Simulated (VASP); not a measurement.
# Fe (Fm-3m) in VASP: electric field gradients with PBE

Aim: the electric field gradients of Fe with PBE.

All numbers are computed with VASP 6.6.1; they aren't measurements. Logs are shortened: lines on timing, memory, paths and dates and some standing lists are left out, and cuts for length are marked.

## 1. The cell of the first run

Symmetry: Fm-3m, No. 225, cubic system. The conventional cell has a = 3.551 Å, b = 3.551 Å, c = 3.551 Å, α = 90.00°, β = 90.00°, γ = 90.00°. Fe (site symmetry m-3m) has 12 Fe at 2.51 Å within 3.3 Å.

This isn't the form of Fe at room conditions, which is bcc.

## 2. Electric field gradients, PBE, collinear spin, ferromagnetic start (11.19 Å³/atom)

INCAR reads:

```
  PREC = Accurate
  ENCUT = 520
  EDIFF = 1E-8
  ISMEAR = -1
  SIGMA = 0.05
  LREAL = F
  LASPH = T
  NELM = 200
  ALGO = Normal
  ISIF = 2
  LWAVE = F
  LCHARG = F
  ISPIN = 2
  MAGMOM = 3
  LORBIT = 11
  LMAXMIX = 4
  GGA = PE
  LEFG = T
  NBANDS = 18
  GGA_COMPAT = F
```

KPOINTS reads:

```
Automatic mesh
0
Gamma
  18 18 18
```

POSCAR reads:

```
Fe
1.0
    0.0000000000      1.7754728505      1.7754728505
    1.7754728505      0.0000000000      1.7754728505
    1.7754728505      1.7754728505      0.0000000000
Fe
1
Direct
    0.0000000000      0.0000000000      0.0000000000
```

Potentials or basis: VASP PAW PBE potentials, release 64 (Fe_sv).

Started as:

```console
> cat potpaw_PBE.64/Fe_sv/POTCAR > POTCAR
> mpirun -np 1 vasp_std > vasp.out
```

OUTCAR:

```text
PREC = Accurate
   ENCUT = 520
   EDIFF = 1E-8
   ISMEAR = -1
   LREAL = F
   LASPH = T
   NELM = 200
   ISIF = 2
   ISPIN = 2
   LORBIT = 11
   GGA = PE

 ion  position               nearest neighbor table
   1  0.000  0.000  0.000-

  LATTYP: Found a face centered cubic cell.
 ALAT       =     3.5509457010

  Lattice vectors:

 A1 = (   0.0000000000,   1.7754728505,   1.7754728505)
 A2 = (   1.7754728505,   0.0000000000,   1.7754728505)
 A3 = (   1.7754728505,   1.7754728505,   0.0000000000)

Analysis of symmetry for initial positions (statically):
=====================================================================
 Subroutine PRICEL returns:
 Original cell was already a primitive cell.

 Routine SETGRP: Setting up the symmetry group for a
 face centered cubic supercell.

 Subroutine GETGRP returns: Found 48 space group operations
 (whereof 48 operations were pure point group operations)
 out of a pool of 48 trial point group operations.

The static configuration has the point symmetry O_h .

Analysis of symmetry for dynamics (positions and initial velocities):
=====================================================================
 Subroutine PRICEL returns:
 Original cell was already a primitive cell.

 Routine SETGRP: Setting up the symmetry group for a
 face centered cubic supercell.

 Subroutine GETGRP returns: Found 48 space group operations
 (whereof 48 operations were pure point group operations)
 out of a pool of 48 trial point group operations.

The dynamic configuration has the point symmetry O_h .

Analysis of structural, dynamic, and magnetic symmetry:
=====================================================================
 Subroutine PRICEL returns:
 Original cell was already a primitive cell.

 Routine SETGRP: Setting up the symmetry group for a
 face centered cubic supercell.

 Subroutine GETGRP returns: Found 48 space group operations
 (whereof 48 operations were pure point group operations)
 out of a pool of 48 trial point group operations.

The overall configuration has the point symmetry O_h .

 Subroutine INISYM returns: Found 48 space group operations
 (whereof 48 operations are pure point group operations),
 and found     1 'primitive' translations

----------------------------------------------------------------------------------------

                                     Primitive cell

  volume of cell :      11.1937

[... 140 lines left out ...]
 spin component 1

 k-point     1 :       0.0000    0.0000    0.0000
  band No.  band energies     occupation
      1     -75.4114      1.00000
      2     -41.1858      1.00000
      3     -41.1858      1.00000
      4     -41.1858      1.00000
      5       3.7886      1.00000
      6      10.4596      1.00000
[... 493 lines left out ...]
     17      45.8343      0.00000
     18      47.8005      0.00000

 [... further k-points ...]

 spin component 2

 k-point     1 :       0.0000    0.0000    0.0000
  band No.  band energies     occupation
      1     -73.8984      1.00000
      2     -39.6989      1.00000
      3     -39.6989      1.00000
      4     -39.6989      1.00000
      5       3.9016      1.00000
      6      11.3841      1.00000
[... 493 lines left out ...]
     17      45.9629      0.00000
     18      48.3154      0.00000

 [... further k-points ...]

------------------------ aborting loop because EDIFF is reached ----------------------------------------

  FORCE on cell =-STRESS in cart. coord.  units (eV):
  Direction    XX          YY          ZZ          XY          YZ          ZX
  --------------------------------------------------------------------------------------
  -------------------------------------------------------------------------------------
  Total       -0.9764232     -0.9764232     -0.9764232      0.0000000      0.0000000      0.0000000
  in kB     -139.7579652   -139.7579652   -139.7579652      0.0000000      0.0000000      0.0000000
  external PRESSURE =    -139.7579652 kB  Pullay stress =       0.0000000 kB

 VOLUME and BASIS-vectors are now :
 -----------------------------------------------------------------------------
  energy-cutoff  :      520.00
  volume of cell :       11.19
      direct lattice vectors                 reciprocal lattice vectors
     0.000000000  1.775472850  1.775472850    -0.281615120  0.281615120  0.281615120
     1.775472850  0.000000000  1.775472850     0.281615120 -0.281615120  0.281615120
     1.775472850  1.775472850  0.000000000     0.281615120  0.281615120 -0.281615120

 POSITION                                       TOTAL-FORCE (eV/Angst)
 -----------------------------------------------------------------------------------
      0.00000      0.00000      0.00000        -0.000000      0.000000      0.000000
 -----------------------------------------------------------------------------------
    total drift:                                0.000000      0.000000      0.000000

  FREE ENERGIE OF THE ION-ELECTRON SYSTEM (eV)
  ---------------------------------------------------
  free  energy   TOTEN  =        -8.1974993382 eV

  energy  without entropy=       -8.1839941369  energy(sigma->0) =       -8.19074674

 Electric field gradients (V/A^2)
---------------------------------------------------------------------
 ion       V_xx      V_yy      V_zz      V_xy      V_xz      V_yz
---------------------------------------------------------------------
   1      -0.000    -0.000     0.000    -0.003    -0.003    -0.003
---------------------------------------------------------------------

 Electric field gradients after diagonalization (V/A^2)
 (convention: |V_zz| > |V_xx| > |V_yy|)
----------------------------------------------------------------------
 ion       V_xx      V_yy      V_zz     asymmetry (V_yy - V_xx)/ V_zz
----------------------------------------------------------------------
   1       0.003     0.003    -0.006       0.000
----------------------------------------------------------------------

           NMR quadrupolar parameters

 Cq : quadrupolar parameter    Cq=e*Q*V_zz/h
 eta: asymmetry parameters     (V_yy - V_xx)/ V_zz
 Q  : nuclear electric quadrupole moment in mb (millibarn)
----------------------------------------------------------------------
 ion       Cq(MHz)       eta       Q (mb)
----------------------------------------------------------------------
   1      -0.000       0.000       1.000
----------------------------------------------------------------------

 total charge

# of ion       s       p       d       tot
------------------------------------------
    1        2.191   6.034   5.505  13.730

 magnetization (x)

# of ion       s       p       d       tot
------------------------------------------
    1       -0.001  -0.003   1.261   1.257
```

Run time: 2.1 min. Hardware: 1 thread of Intel Xeon Platinum 8259CL at 2.50GHz (Skylake/Cascade Lake), shared host; peak memory 0.17 GiB.

Results:

| Item | Value |
| --- | --- |
| Free energy | -8.1975 eV |
| Pressure | -14.0 GPa |
| Net moment | 1.26 μB per cell |
| Site moments | Fe +1.26 μB |
| Largest electric field gradient by atom | zero within the noise of the run |
| Valence electrons inside the program's atomic spheres | Fe 13.73 |

Caveat: the cell stands under tension.
